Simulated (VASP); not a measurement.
# Mo (Pm-3m) in VASP: single point with LDA

Aim: the single point of Mo with LDA.

Program: VASP 6.6.1. These are calculated values, not measurements. Logs are shortened: lines on timing, memory, paths and dates and some standing lists are left out, and cuts for length are marked.

**1. The cell of the first run**

Symmetry: Pm-3m, No. 221, cubic system. Conventional cell: a = 4.053 Å, b = 4.053 Å, c = 4.053 Å, α = 90.00°, β = 90.00°, γ = 90.00°. Mo (site symmetry m-3m) has 6 Mo at 4.05 Å within 5.3 Å.

This isn't the form of Mo at room conditions, which is bcc.

**2. Single point, LDA**

INCAR

```
  PREC = Accurate
  ENCUT = 500
  EDIFF = 1E-6
  ISMEAR = -1
  SIGMA = 0.1
  LREAL = F
  LASPH = T
  NELM = 120
  ALGO = Normal
  ISIF = 2
  LWAVE = F
  LCHARG = F
  NBANDS = 13
  GGA_COMPAT = F
```

KPOINTS

```
Automatic mesh
0
Gamma
  6 6 6
```

POSCAR

```
Mo
1.0
    4.0529190000      0.0000000000      0.0000000000
    0.0000000000      4.0529190000      0.0000000000
    0.0000000000      0.0000000000      4.0529190000
Mo
1
Direct
    0.0000000000      0.0000000000      0.0000000000
```

Potentials or basis: VASP PAW LDA potentials, release 64 (Mo_sv).

Run with:

```sh
$ cat potpaw_LDA.64/Mo_sv/POTCAR > POTCAR
$ mpirun -np 1 vasp_std > vasp.out
```

OUTCAR:

```text
PREC = Accurate
   ENCUT = 500
   EDIFF = 1E-6
   ISMEAR = -1
   LREAL = F
   LASPH = T
   NELM = 120
   ISIF = 2

 ion  position               nearest neighbor table
   1  0.000  0.000  0.000-

  LATTYP: Found a simple cubic cell.
 ALAT       =     4.0529190000

  Lattice vectors:

 A1 = (   4.0529190000,   0.0000000000,   0.0000000000)
 A2 = (   0.0000000000,   4.0529190000,   0.0000000000)
 A3 = (   0.0000000000,   0.0000000000,   4.0529190000)

Analysis of symmetry for initial positions (statically):
=====================================================================
 Subroutine PRICEL returns:
 Original cell was already a primitive cell.

 Routine SETGRP: Setting up the symmetry group for a
 simple cubic supercell.

 Subroutine GETGRP returns: Found 48 space group operations
 (whereof 48 operations were pure point group operations)
 out of a pool of 48 trial point group operations.

The static configuration has the point symmetry O_h .

Analysis of symmetry for dynamics (positions and initial velocities):
=====================================================================
 Subroutine PRICEL returns:
 Original cell was already a primitive cell.

 Routine SETGRP: Setting up the symmetry group for a
 simple cubic supercell.

 Subroutine GETGRP returns: Found 48 space group operations
 (whereof 48 operations were pure point group operations)
 out of a pool of 48 trial point group operations.

The dynamic configuration has the point symmetry O_h .

 Subroutine INISYM returns: Found 48 space group operations
 (whereof 48 operations are pure point group operations),
 and found     1 'primitive' translations

----------------------------------------------------------------------------------------

                                     Primitive cell

  volume of cell :      66.5739

  direct lattice vectors                    reciprocal lattice vectors
     4.052919000  0.000000000  0.000000000     0.246735748  0.000000000  0.000000000
     0.000000000  4.052919000  0.000000000     0.000000000  0.246735748  0.000000000
     0.000000000  0.000000000  4.052919000     0.000000000  0.000000000  0.246735748

  length of vectors
     4.052919000  4.052919000  4.052919000     0.246735748  0.246735748  0.246735748

  position of ions in fractional coordinates (direct lattice)
     0.000000000  0.000000000  0.000000000

  ion indices of the primitive-cell ions
   primitive index   ion index
                 1           1

----------------------------------------------------------------------------------------

 KPOINTS: Automatic mesh

Automatic generation of k-mesh.
 Grid dimensions read from file:
 generate k-points for:    6    6    6

 Generating k-lattice:

  Cartesian coordinates                     Fractional coordinates (reciprocal lattice)
     0.041122625  0.000000000  0.000000000     0.166666667  0.000000000  0.000000000
     0.000000000  0.041122625  0.000000000     0.000000000  0.166666667  0.000000000
     0.000000000  0.000000000  0.041122625     0.000000000  0.000000000  0.166666667

  Length of vectors
     0.041122625  0.041122625  0.041122625

  Shift w.r.t. Gamma in fractional coordinates (k-lattice)
     0.000000000  0.000000000  0.000000000

 Subroutine IBZKPT returns following result:
 ===========================================

 Found     20 irreducible k-points:

 Following reciprocal coordinates:
            Coordinates               Weight
  0.000000  0.000000  0.000000      1.000000
  0.166667  0.000000  0.000000      6.000000
  0.333333  0.000000  0.000000      6.000000
  0.500000  0.000000  0.000000      3.000000
  0.166667  0.166667  0.000000     12.000000
  0.333333  0.166667  0.000000     24.000000
[... 12 lines left out ...]
  0.500000  0.500000  0.333333      6.000000
  0.500000  0.500000  0.500000      1.000000
   k-points           NKPTS =     20   k-points in BZ     NKDIM =     20   number of bands    NBANDS=     13
   number of dos      NEDOS =    301   number of ions     NIONS =      1
   total plane-waves  NPLWV =  27000
   dimension x,y,z NGX =    30 NGY =   30 NGZ =   30
   dimension x,y,z NGXF=    60 NGYF=   60 NGZF=   60
   ions per type =               1
   NGX,Y,Z   is equivalent  to a cutoff of  12.31, 12.31, 12.31 a.u.
   NGXF,Y,Z  is equivalent  to a cutoff of  24.61, 24.61, 24.61 a.u.
 SYSTEM =  unknown system
   PREC   = accura    normal or accurate (medium, high low for compatibility)
   ISTART =      0    job   : 0-new  1-cont  2-samecut
   ICHARG =      2    charge: 1-file 2-atom 10-const
   ISPIN  =      1    spin polarized calculation?
   LNONCOLLINEAR =      F non collinear calculations
   LSORBIT =      F    spin-orbit coupling
   LASPH  =      T    aspherical Exc in radial PAW
   ENCUT  =  500.0 eV  36.75 Ry    6.06 a.u.   7.39  7.39  7.39*2*pi/ulx,y,z
   NELM   =    120;   NELMIN=  2; NELMDL= -5     # of ELM steps
   EDIFF  = 0.1E-05   stopping-criterion for ELM
   LREAL  =      F    real-space projection
   EDIFFG = 0.1E-04   stopping-criterion for IOM
   NSW    =      0    number of steps for IOM
   IBRION =     -1    ionic relax: 0-MD 1-quasi-New 2-CG
   NFREE  =      0    steps in history (QN), initial steepest desc. (CG)
   ISIF   =      2    stress and relaxation
   ISYM   =      2    0-nonsym 1-usesym 2-fastsym
   POTIM  = 0.5000    time-step for ionic-motion
   TEBEG  =    0.0;   TEEND  =   0.0 temperature during run
   PSTRESS=    0.0 pullay stress
   NELECT =      14.0000    total number of electrons
   NUPDOWN=      -1.0000    fix difference up-down
   EMIN   =  10.00;   EMAX   =-10.00  energy-range for DOS
   EFERMI =   0.00;   METHOD = LEGACY
   ISMEAR =    -1;   SIGMA  =   0.10  broadening in eV -4-tet -1-fermi 0-gaus
   EFERMI_NEDOS =   21; number of points for ismear=-14 and -15
   IALGO  =     38    algorithm
   IMIX   =      4    mixing-type and parameters
     AMIX     =   0.40;   BMIX     =  1.00
     AMIX_MAG =   1.60;   BMIX_MAG =  1.00
  volume/ion in A,a.u.               =      66.57       449.26
  Fermi-wavevector in a.u.,A,eV,Ry     =   0.973531  1.839706 12.895081  0.947762
  Thomas-Fermi vector in A             =   2.103917
   LORBIT       =      0    0 simple, 1 ext, 2 COOP (PROOUT), +10 PAW based schemes
   GGA     = CA    functional components
   LHFCALC =     F    Hartree Fock is set to
   AEXX    =    0.0000 exact exchange contribution
   IVDW    =     0    specifies the selected vdW correction
   LEPSILON=     F    determine dielectric tensor
   LRPA    =     F    only Hartree local field effects (RPA)
 non-spin polarized calculation
  energy-cutoff  :      500.00
  volume of cell :       66.57
 maximum number of plane-waves:      1743
 NGX is ok and might be reduce to    30

 number of electron      13.9999999 magnetization

 Free energy of the ion-electron system (eV)
  ---------------------------------------------------
  ext. energy  EPLUGINS =         0.00000000
  ---------------------------------------------------
  free energy    TOTEN  =        -3.68164744 eV

  energy without entropy =       -3.41775244  energy(sigma->0) =       -3.54969994

 E-fermi :  -0.4513     XC(G=0):  -6.9676

 val. band max:       -0.4808863317   @ k =   0.3333   0.0000   0.0000
 cond. band min:      -0.4353232847   @ k =   0.3333   0.3333   0.1667
 fundamental gap:      0.0455630470
 Fermi energy:        -0.4512923838

 k-point     1 :       0.0000    0.0000    0.0000
  band No.  band energies     occupation
      1     -61.2126      2.00000
      2     -35.4182      2.00000
      3     -35.4182      2.00000
      4     -35.4182      2.00000
      5      -2.7622      2.00000
      6      -1.1105      1.99726
      7      -1.1105      1.99726
      8      -0.0204      0.02653
      9      -0.0204      0.02653
     10      -0.0204      0.02653
     11       6.7073      0.00000
     12       6.7073      0.00000
     13       6.7073      0.00000

 k-point     2 :       0.1667    0.0000    0.0000
  band No.  band energies     occupation
      1     -61.2124      2.00000
      2     -35.4212      2.00000
      3     -35.4180      2.00000
      4     -35.4180      2.00000
      5      -2.5042      2.00000
      6      -1.0832      1.99640
      7      -0.9748      1.98941
      8      -0.1135      0.06600
      9      -0.1135      0.06600
     10      -0.0126      0.02458
     11       4.9091      0.00000
     12       7.0585      0.00000
     13       7.0585      0.00000

 k-point     3 :       0.3333    0.0000    0.0000
  band No.  band energies     occupation
      1     -61.2122      2.00000
      2     -35.4271      2.00000
      3     -35.4176      2.00000
      4     -35.4176      2.00000
      5      -1.9198      2.00000
      6      -1.0274      1.99372
      7      -0.4809      1.14690
      8      -0.2865      0.32290
      9      -0.2865      0.32289
     10       0.0029      0.02109
     11       2.6056      0.00000
     12       7.9065      0.00000
     13       7.9065      0.00000
[... 241 lines left out ...]
 k-point    19 :       0.5000    0.5000    0.3333
  band No.  band energies     occupation
      1     -61.2114      2.00000
      2     -35.4284      2.00000
      3     -35.4284      2.00000
      4     -35.4253      2.00000
      5      -0.9463      1.98594
      6      -0.7790      1.92727
      7      -0.7790      1.92727
      8      -0.0711      0.04366
      9       0.3135      0.00095
     10       2.5985      0.00000
     11       3.3220      0.00000
     12       3.3220      0.00000
     13       6.0104      0.00000

 k-point    20 :       0.5000    0.5000    0.5000
  band No.  band energies     occupation
      1     -61.2112      2.00000
      2     -35.4282      2.00000
      3     -35.4282      2.00000
      4     -35.4282      2.00000
      5      -0.8991      1.97753
      6      -0.8991      1.97753
      7      -0.8991      1.97753
      8       0.3187      0.00091
      9       0.3187      0.00091
     10       3.7712      0.00000
     11       3.7712      0.00000
     12       3.7712      0.00000
     13       3.8692      0.00000

------------------------ aborting loop because EDIFF is reached ----------------------------------------

  FORCE on cell =-STRESS in cart. coord.  units (eV):
  Direction    XX          YY          ZZ          XY          YZ          ZX
  --------------------------------------------------------------------------------------
  -------------------------------------------------------------------------------------
  Total       -4.5688554     -4.5688554     -4.5688554      0.0000000      0.0000000      0.0000000
  in kB     -109.9548082   -109.9548082   -109.9548082      0.0000000      0.0000000      0.0000000
  external PRESSURE =    -109.9548082 kB  Pullay stress =       0.0000000 kB

 VOLUME and BASIS-vectors are now :
 -----------------------------------------------------------------------------
  energy-cutoff  :      500.00
  volume of cell :       66.57
      direct lattice vectors                 reciprocal lattice vectors
     4.052919000  0.000000000  0.000000000     0.246735748  0.000000000  0.000000000
     0.000000000  4.052919000  0.000000000     0.000000000  0.246735748  0.000000000
     0.000000000  0.000000000  4.052919000     0.000000000  0.000000000  0.246735748

 POSITION                                       TOTAL-FORCE (eV/Angst)
 -----------------------------------------------------------------------------------
      0.00000      0.00000      0.00000         0.000000      0.000000      0.000000
 -----------------------------------------------------------------------------------
    total drift:                                0.000000      0.000000     -0.000000

  FREE ENERGIE OF THE ION-ELECTRON SYSTEM (eV)
  ---------------------------------------------------
  free  energy   TOTEN  =        -3.6816474365 eV

  energy  without entropy=       -3.4177524397  energy(sigma->0) =       -3.54969994
```

It took 12 s on 1 thread of Intel Xeon 8481C, shared host; peak memory 0.14 GiB.

Results:

- Free energy: -3.6816 eV
- Pressure: -11.0 GPa
- Band gap on the k mesh: zero (bands 7 and 8 overlap by 0.22 eV)

Levels at points of the mesh, in eV from the Fermi level:
| k point | band 5 | band 6 | band 7 | band 8 | band 9 | band 10 |
| --- | --- | --- | --- | --- | --- | --- |
| (0.00, 0.00, 0.00) | -2.31 | -0.66 | -0.66 | 0.43 | 0.43 | 0.43 |
| (0.50, 0.00, 0.00) | -1.17 | -0.55 | 0.08 | 0.08 | 0.46 | 1.05 |
| (0.50, 0.50, 0.00) | -0.63 | -0.59 | 0.14 | 0.14 | 0.75 | 2.54 |
| (0.50, 0.50, 0.50) | -0.45 | -0.45 | -0.45 | 0.77 | 0.77 | 4.22 |

Caveat: the cell stands under tension.

The gap in the log of VASP goes by the Fermi energy; the results here count the filled bands.